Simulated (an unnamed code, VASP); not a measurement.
## One calculation of PbSe, two programs

POSCAR

```
PbSe
1.0
    0.0000000000      3.1050000000      3.1050000000
    3.1050000000      0.0000000000      3.1050000000
    3.1050000000      3.1050000000      0.0000000000
Pb Se
1 1
Direct
    0.0000000000      0.0000000000      0.0000000000
    0.5000000000      0.5000000000      0.5000000000
```

INCAR.step1

```
SYSTEM = PbSe
ALGO     = Normal         ! electronic algorithm
EDIFF    = 1E-5           ! SCF threshold, eV
ENCUT    = 520            ! plane-wave cutoff, eV
GGA      = PE             ! functional
ISIF     = 2              ! what is computed and relaxed
ISMEAR   = -1             ! smearing method
LASPH    = .TRUE.         ! aspherical terms in the spheres
LCHARG   = .FALSE.        ! write CHGCAR
LREAL    = .FALSE.        ! projectors in reciprocal space
LWAVE    = .TRUE.         ! write WAVECAR
NBANDS   = 17             ! bands
NELM     = 100            ! most SCF steps
PREC     = Accurate       ! precision mode
SIGMA    = 0.02           ! smearing width, eV
```

The input INCAR.step2:

```
SYSTEM = PbSe
ALGO     = Normal         ! electronic algorithm
EDIFF    = 1E-6           ! SCF threshold, eV
ENCUT    = 520            ! plane-wave cutoff, eV
GGA      = PE             ! functional
HFSCREEN = 0.2079         ! screening, 1/A
ISIF     = 2              ! what is computed and relaxed
ISMEAR   = -1             ! smearing method
ISTART   = 1            
LASPH    = .TRUE.         ! aspherical terms in the spheres
LCHARG   = .FALSE.        ! write CHGCAR
LHFCALC  = .TRUE.         ! exact exchange
LREAL    = .FALSE.        ! projectors in reciprocal space
LWAVE    = .FALSE.        ! write WAVECAR
NBANDS   = 17             ! bands
NELM     = 100            ! most SCF steps
PREC     = Accurate       ! precision mode
PRECFOCK = Normal       
SIGMA    = 0.02           ! smearing width, eV
```

KPOINTS

```
k-points
0
G
  6 6 6
  0 0 0
```

Input for the unnamed code:

```yaml
crystal:
  lattice:
    - [0, 3.105, 3.105]
    - [3.105, 0, 3.105]
    - [3.105, 3.105, 0]
  atoms:
    - { symbol: Pb, position: [0, 0, 0] }
    - { symbol: Se, position: [0.5, 0.5, 0.5] }
kpoints:
  mp_grid: { grid: [6, 6, 6] }
hamiltonian:
  xc: hse06
  pseudopotentials:
    kind: all_electron
    relativity: scalar
    datasets: crystal
    dataset_attempts: all
    nuclear_model: point
scf:
  occupations: { method: fermi_dirac, width: 0.02 }
  convergence: { dr2_threshold: "1e-9 eV" }
  max_iter: 400
  exx: { singularity: regularized }
  lower_state_search: "off"
output:
  forces: true
  stress: true
```

Alike in both runs: task single point; functional HSE06; k mesh 6 × 6 × 6; occupations fermi-dirac, width 0.02 eV; no spin polarisation.

|  | VASP | unnamed code |
| --- | --- | --- |
| version | VASP 6.6.1 | unnamed-code development build |
| potentials or method | VASP PAW PBE potentials, release 64 (Pb_d, Se), cutoff 520 eV | plane waves, all-electron PAW datasets generated for the crystal |

```tsv
	VASP	unnamed code	unnamed code less VASP
gap on the k mesh at the Fermi level (eV)	0.86	0.85	-0.009
```

The unnamed code ran all-electron here, and VASP with PAW potentials.

Neither program's run includes spin-orbit coupling.

Command: `mpirun -np 1 vasp_std > vasp.out`.
